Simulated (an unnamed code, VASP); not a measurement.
Two plane-wave programs on GaO3

File INCAR:

```
SYSTEM = GaO3
ALGO     = Normal         ! electronic algorithm
EDIFF    = 1E-6           ! SCF threshold, eV
EDIFFG   = -0.04          ! ionic threshold
ENCUT    = 600            ! plane-wave cutoff, eV
GGA      = PE             ! functional
IBRION   = 2              ! ionic algorithm
ISIF     = 3              ! what is computed and relaxed
ISMEAR   = 0              ! smearing method
ISPIN    = 2              ! spin polarisation
LASPH    = .TRUE.         ! aspherical terms in the spheres
LCHARG   = .FALSE.        ! write CHGCAR
LORBIT   = 11             ! projections on sites
LREAL    = .FALSE.        ! projectors in reciprocal space
LWAVE    = .FALSE.        ! write WAVECAR
MAGMOM   = 0 1 1 1        ! initial moments
NELM     = 150            ! most SCF steps
NSW      = 90             ! ionic steps
PREC     = Accurate       ! precision mode
SIGMA    = 0.1            ! smearing width, eV
```

The input KPOINTS:

```
k-points
0
G
  6 6 4
  0 0 0
```

File POSCAR:

```
GaO3
1.0
    3.3066590700      0.0000000000      0.0000000000
   -1.6533295300      2.8636507500      0.0000000000
    0.0000000000      0.0000000000      5.5117628100
Ga O
1 3
Direct
    0.0000000000      0.0000000000      0.5000000000
    0.3333333300      0.6666666700      0.6266448500
    0.6666666700      0.3333333300      0.3733551500
    0.0000000000      0.0000000000      0.0000000000
```

Input for the unnamed code:

```yaml
crystal:
  lattice:
    - [3.30665907, 0.0, 0.0]
    - [-1.65332953, 2.86365075, 0.0]
    - [0.0, 0.0, 5.51176281]
  atoms:
    - { symbol: Ga, position: [0.0, 0.0, 0.5] }
    - { symbol: O, position: [0.33333333, 0.66666667, 0.62664485], spin: 1.0 }
    - { symbol: O, position: [0.66666667, 0.33333333, 0.37335515], spin: 1.0 }
    - { symbol: O, position: [0.0, 0.0, 0.0], spin: 1.0 }
basis:
  ecutwfc: 420
kpoints:
  mp_grid: { grid: [6, 6, 4] }
hamiltonian:
  xc: pbe
scf:
  occupations: { method: gaussian, width: 0.1 }
  lower_state_search: "off"
output:
  forces: true
  stress: true
  eigenvalues: true
  populations: true
magnetization:
  spin_polarized: true
relax:
  adjacent_minimum: "off"
  f_tol: 0.04
  max_steps: 70
  cell: { stress_tol: 0.4 }
```

Alike in both runs: task relaxation of cell and atoms; functional PBE; k mesh 6 × 6 × 4; occupations gaussian, width 0.1 eV; collinear spin.

|  | VASP | unnamed code |
| --- | --- | --- |
| version | VASP 6.6.1 | unnamed code |
| potentials or method | VASP PAW PBE potentials, release 64 (Ga_d, O), cutoff 600 eV | scalar-relativistic, plane waves, PAW |
| valence electrons in the cell | 31 | 31 |

The unnamed code gave:

- gap on the k mesh at the Fermi level, each at its own relaxed structure (eV): none
- net moment per atom (μB): 0.75
- size of the moment on the site where the two differ most (μB): 1.92
- relaxed volume (Å³/atom): 10.98
- relaxed cell length with the largest relative difference (Å): 5.415

Task: What did VASP give for the same quantities?

Result: gap on the k mesh at the Fermi level, each at its own relaxed structure (eV): none; net moment per atom (μB): 0.75; size of the moment on the site where the two differ most (μB): 1.67; relaxed volume (Å³/atom): 10.96; relaxed cell length with the largest relative difference (Å): 5.385.

Site moments also hang on the region over which each program counts them. A gap of «none» marks a metal or a gap that the smearing closes.

The k mesh is coarse, so the values compare programs but aren't converged. Noted on VASP's run: the volume moved by over 15 %.

Time and hardware:

|  | unnamed code | VASP |
| --- | --- | --- |
| wall time | 32 s | not given |
| run on | 1 thread | 1 core |
| processor | Intel Xeon Platinum 8259CL (Skylake/Cascade Lake) | Intel Xeon 8259CL |
| launch command | `dft run input.yaml --threads 1 --pin off --max-ram 2560MiB --backend cpu --events-out ev --progress --plain --runs-dir out` | `mpirun -np 1 vasp_std > vasp.out` |

Each run was timed once on a shared host, so it is rough. The unnamed code's time covers its whole relaxation, of 9 steps. The unnamed code was a development build.
